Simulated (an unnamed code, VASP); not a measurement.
SiO2 in VASP and in the unnamed code

The input INCAR:

```
SYSTEM = SiO2
ALGO = Normal ; EDIFF = 1E-6
ENCUT = 910 ; GGA_COMPAT = .FALSE.
ISIF = 2 ; ISMEAR = 0
LASPH = .TRUE. ; LCHARG = .TRUE.
LELF = .TRUE. ; LREAL = .FALSE.
LVHAR = .TRUE. ; LWAVE = .FALSE.
NBANDS = 25 ; NELM = 120
PREC = Accurate ; SIGMA = 0.05
```

Contents of KPOINTS:

```
k-points
0
G
  6 6 8
  0 0 0
```

File POSCAR:

```
SiO2
1.0
    4.1302000000      0.0000000000      0.0000000000
    0.0000000000      4.1302000000      0.0000000000
    0.0000000000      0.0000000000      2.4697000000
Si O
2 4
Direct
    0.5000000000      0.5000000000      0.5000000000
    0.0000000000      0.0000000000      0.0000000000
    0.6944252994      0.6944252994      0.0000000000
    0.1944252994      0.8055747006      0.5000000000
    0.3055747006      0.3055747006      0.0000000000
    0.8055747006      0.1944252994      0.5000000000
```

Input for the unnamed code:

```yaml
crystal:
  lattice:
    - [4.1302, 0.0, 0.0]
    - [0.0, 4.1302, 0.0]
    - [0.0, 0.0, 2.4697]
  atoms:
    - { symbol: Si, position: [0.5, 0.5, 0.5] }
    - { symbol: Si, position: [0.0, 0.0, 0.0] }
    - { symbol: O, position: [0.6944252994, 0.6944252994, 0.0] }
    - { symbol: O, position: [0.1944252994, 0.8055747006, 0.5] }
    - { symbol: O, position: [0.3055747006, 0.3055747006, 0.0] }
    - { symbol: O, position: [0.8055747006, 0.1944252994, 0.5] }
basis:
  ecutwfc: 520.0
kpoints:
  mp_grid: { grid: [6, 6, 8] }
hamiltonian:
  xc: lda
  pseudopotentials: { kind: paw, paw: { folder: soft_1 } }
scf:
  occupations: { method: gaussian, width: 0.05 }
output:
  forces: true
  stress: true
  eigenvalues: true
```

Alike in both runs: task single point; functional LDA; k mesh 6 × 6 × 8; occupations gaussian, width 0.05 eV; no spin polarisation.

```csv
,VASP,unnamed code
version,VASP 6.6.1,unnamed code
potentials or method,"VASP PAW LDA potentials, release 64 (Si, O_h), cutoff 910 eV","scalar-relativistic, plane waves, PAW"
valence electrons in the cell,32,32
```

|  | VASP | unnamed code | unnamed code less VASP |
| --- | --- | --- | --- |
| gap on the k mesh at the Fermi level (eV) | 7.65 | 7.63 | -0.019 |
| least direct gap on the mesh (eV) | 7.65 | 7.63 | -0.019 |
| rms of the force components (eV/Å) | 0.248 | 0.230 | -0.0178 |

LDA's correlation is that of Perdew and Zunger in VASP and of Perdew and Wang (1992) in the unnamed code. Atom by atom the forces differ by 0.018 eV/Å (rms over components).

Noted on VASP's run: the cutoff is short for stress, so the pressure is rough.

Time and hardware:

- unnamed code: 3.4 s of wall time on 2 threads of an Arm Neoverse N1, started by `dft run input.yaml --threads 2 --pin off --max-ram 4096MiB --backend cpu --events-out ev --progress --plain --runs-dir out`.

Each time is that of a single run on a host shared with other jobs, which can slow it. A run may also have computed things that aren't shown. The unnamed code was a development build.
